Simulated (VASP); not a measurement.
Set up this calculation in VASP 6.6.1, as the native input.

```
Task                   : single point
Functional             : PBEsol
Potentials or basis    : VASP PAW PBE potentials, release 64 (Zr_sv, C)
Cutoff                 : 600 eV
k mesh                 : 6 × 6 × 4
Occupations            : gaussian, width 0.1 eV
Spin                   : no spin polarisation
Dipole correction      : no
Further INCAR settings : ALGO = Normal; EDIFF = 1e-06; NBANDS = 24
```

The structure of ZrC lies in POSCAR:

```
ZrC
1.0
    3.3374176340      0.0000000000      0.0000000000
   -1.6687088170      2.8902884541      0.0000000000
    0.0000000000      0.0000000000      5.2761098835
Zr C
2 2
Direct
    0.6666666667      0.3333333333      0.7500000000
    0.3333333333      0.6666666667      0.2500000000
    0.0000000000      0.0000000000      0.0000000000
    0.0000000000      0.0000000000      0.5000000000
```

One way to write it, as run:

INCAR

```
SYSTEM = ZrC
PREC     = Accurate       ! precision mode
ENCUT    = 600            ! plane-wave cutoff, eV
EDIFF    = 1E-6           ! SCF threshold, eV
ISMEAR   = 0              ! smearing method
SIGMA    = 0.1            ! smearing width, eV
LREAL    = .FALSE.        ! projectors in reciprocal space
LASPH    = .TRUE.         ! aspherical terms in the spheres
NELM     = 120            ! most SCF steps
ALGO     = Normal         ! electronic algorithm
ISIF     = 2              ! what is computed and relaxed
LWAVE    = .FALSE.        ! write WAVECAR
LCHARG   = .TRUE.         ! write CHGCAR
GGA      = PS             ! functional
LELF     = .TRUE.         ! ELF
LVHAR    = .TRUE.       
NBANDS   = 24             ! bands
GGA_COMPAT= .FALSE.
```

KPOINTS

```
Automatic mesh
0
G
  6 6 4
  0 0 0
```

Potentials or basis: VASP PAW PBE potentials, release 64 (Zr_sv, C).

Command:

```console
$ cat potpaw_PBE.64/Zr_sv/POTCAR potpaw_PBE.64/C/POTCAR > POTCAR
$ mpirun -np 1 vasp_std > vasp.out
```

Results of the run:

| Item | Value |
| --- | --- |
| Pressure | 0.1 GPa |
| Band gap on the k mesh | zero (bands 16 and 17 overlap by 1.23 eV) |

Caveat: the k points lie up to 0.36 Å⁻¹ apart, too coarse for converged energies and pressures of a metal; the PAW data sets were made with another functional, which shifts forces and pressure a little.

Run time: 30 s on 1 thread of AMD EPYC 7R13 Processor (Zen 3), with other jobs on the host, peak memory 0.15 GiB.
